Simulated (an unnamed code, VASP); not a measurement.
## Yb in VASP and in the unnamed code

Contents of INCAR:

```
SYSTEM = Yb
  ALGO = Normal
  EDIFF = 1E-6
  ENCUT = 520
  GGA = PS
  ISIF = 2
  ISMEAR = -1
  ISPIN = 2
  LASPH = .TRUE.
  LCHARG = .TRUE.
  LELF = .TRUE.
  LMAXMIX = 6
  LORBIT = 11
  LREAL = .FALSE.
  LVHAR = .TRUE.
  LWAVE = .FALSE.
  MAGMOM = 1
  NBANDS = 22
  NELM = 150
  PREC = Accurate
  SIGMA = 0.05
```

Contents of KPOINTS:

```
k-points
0
G
  8 8 8
  0 0 0
```

File POSCAR:

```
Yb
1.0
    0.0000000000      2.6871026548      2.6871026548
    2.6871026548      0.0000000000      2.6871026548
    2.6871026548      2.6871026548      0.0000000000
Yb
1
Direct
    0.0000000000      0.0000000000      0.0000000000
```

input.yaml

```yaml
crystal:
  lattice:
    - [0.0, 2.6871026548, 2.6871026548]
    - [2.6871026548, 0.0, 2.6871026548]
    - [2.6871026548, 2.6871026548, 0.0]
  atoms:
    - { symbol: Yb, position: [0.0, 0.0, 0.0], spin: 1.0 }
hamiltonian:
  xc: pbesol
  pseudopotentials: { kind: paw }
magnetization:
  spin_polarized: true
kpoints:
  mp_grid: { grid: [8, 8, 8] }
scf:
  occupations: { method: fermi_dirac, width: 0.05 }
output:
  forces: true
  stress: true
  eigenvalues: true
  write_density: true
  write_potential: true
  elf: true
  volumetric_format: npy
```

Alike in both runs: task single point; functional PBEsol; k mesh 8 × 8 × 8; occupations fermi-dirac, width 0.05 eV; collinear spin.

```csv
,VASP,unnamed code
version,VASP 6.6.1,unnamed code
potentials or method,"VASP PAW PBE potentials, release 64 (Yb)",unnamed-code PAW
plane-wave cutoff (eV),520,420
valence electrons in the cell,24,24
```

```tsv
	VASP	unnamed code	unnamed code less VASP
pressure (GPa)	-1.4	-2.7	-1.29
net moment per atom (μB)	0.00	0.00	-0.001
```

VASP's potentials were made for PBE, not for PBEsol.

Neither program's run includes spin-orbit coupling.

How long it took:

|  | VASP | unnamed code |
| --- | --- | --- |
| wall time | not given | 3.3 s |
| run on | 1 core | 1 thread |
| processor | AMD EPYC 7R43 (Zen 3) | Intel Xeon at 2.3 GHz |
| launch command | `mpirun -np 1 vasp_std > vasp.out` | `dft run input.yaml --threads 1 --pin off --max-ram 3584MiB --backend cpu --events-out ev --progress --plain --runs-dir out` |

Each run was timed once on a shared host, so it is rough. A run may also have computed things that aren't shown. The unnamed code was a development build. These times show the scale of the cost.
